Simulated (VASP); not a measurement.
Crystal: KF.

```xyz
2
Lattice="0.0000 2.6719 2.6719 2.6719 0.0000 2.6719 2.6719 2.6719 0.0000" Properties=species:S:1:pos:R:3 pbc="T T T"
K     0.0000    0.0000    0.0000
F     2.6719    2.6719    2.6719
```

```yaml
Program: VASP 6.6.1
Task: relaxation of volume and atoms at fixed shape
Functional: LDA
Potentials_or_basis: VASP PAW LDA potentials, release 64 (K_sv, F)
Cutoff: 600 eV
k_mesh: 7 × 7 × 7
Occupations: gaussian, width 0.01 eV
Spin: no spin polarisation
```

At the start: pressure -3.4 GPa; volume 19.07 Å³/atom.

Question: How do energy, volume and symmetry change on relaxing?

Answer: Over 3 steps the energy falls by 21.8 meV/atom and the volume is 17.30 Å³/atom (-9.3 %); space group Fm-3m (No. 225, to 0.1 Å) before and after.

Step by step:
```
step  energy change (eV)  largest force (eV/Å)  pressure (GPa)  volume (Å³)
   1              0.0000                0.0000           -3.44        38.15
   2             -0.0360                0.0000           -1.64        35.93
   3             -0.0436                0.0000           -0.13        34.59
```

Final structure:
```
K F
1.0
     0.00000    2.58614    2.58614
     2.58614    0.00000    2.58614
     2.58614    2.58614    0.00000
K F
1 1
Direct
  0.00000 0.00000 0.00000
  0.50000 0.50000 0.50000
```

Run time: the LDA cell relaxation behind this (2 atoms in its input) needed 24 s of wall time on one MPI rank of Intel Xeon 8481C. Command: `mpirun -np 1 vasp_std > vasp.out`. The host was shared with other jobs.
